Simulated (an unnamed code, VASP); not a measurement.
## One calculation of Sn3GeTe4, two programs

```xyz
8
Lattice="4.4719 0.0000 0.0000 0.0000 4.4719 0.0000 0.0000 0.0000 12.6235" Properties=species:S:1:pos:R:3 pbc="T T T"
Sn    0.0000    0.0000    0.0000
Sn    2.2359    2.2359    3.1927
Sn    2.2359    2.2359    9.4308
Ge    0.0000    0.0000    6.3118
Te    0.0000    0.0000    3.2645
Te    2.2359    2.2359    6.3118
Te    0.0000    0.0000    9.3590
Te    2.2359    2.2359    0.0000
```

Alike in both runs: functional PBE; k mesh 8 × 8 × 4; occupations gaussian, width 0.1 eV; no spin polarisation.

The unnamed code relaxed the structure, and its values are those at the end. VASP's run is a single point on that final structure, the one shown.

```csv
,VASP,unnamed code
version,VASP 6.6.1,unnamed code
potentials or method,"VASP PAW PBE potentials, release 64 (Sn_d, Ge_d, Te), cutoff 520 eV","scalar-relativistic, plane waves, PAW"
valence electrons in the cell,80,120
```

```tsv
	VASP	unnamed code	unnamed code less VASP
pressure (GPa)	0.0	0.0	+0.03
```

With one functional, cell and mesh, what is left measures potentials, basis and numerics. VASP's potentials hold 80 valence electrons a cell and the unnamed code's 120, so a difference there can come from the potentials and not from the codes.

Spin-orbit coupling is off throughout.

Time and hardware:

|  | unnamed code | VASP |
| --- | --- | --- |
| wall time | 8.2 min | not given |
| run on | 1 thread | 1 core |
| processor | Intel Xeon at 2.5 GHz (Skylake/Cascade Lake) | Intel Xeon Platinum 8559C (Emerald Rapids) |
| launch command | `dft run input.yaml --threads 1 --pin off --max-ram 2560MiB --backend cpu --events-out ev --progress --plain --runs-dir out` | `mpirun -np 1 vasp_std > vasp.out` |

Each run was timed once on a host shared with other jobs, which can slow it. The unnamed code's time covers its whole relaxation, of 5 steps. The unnamed code was a development build.
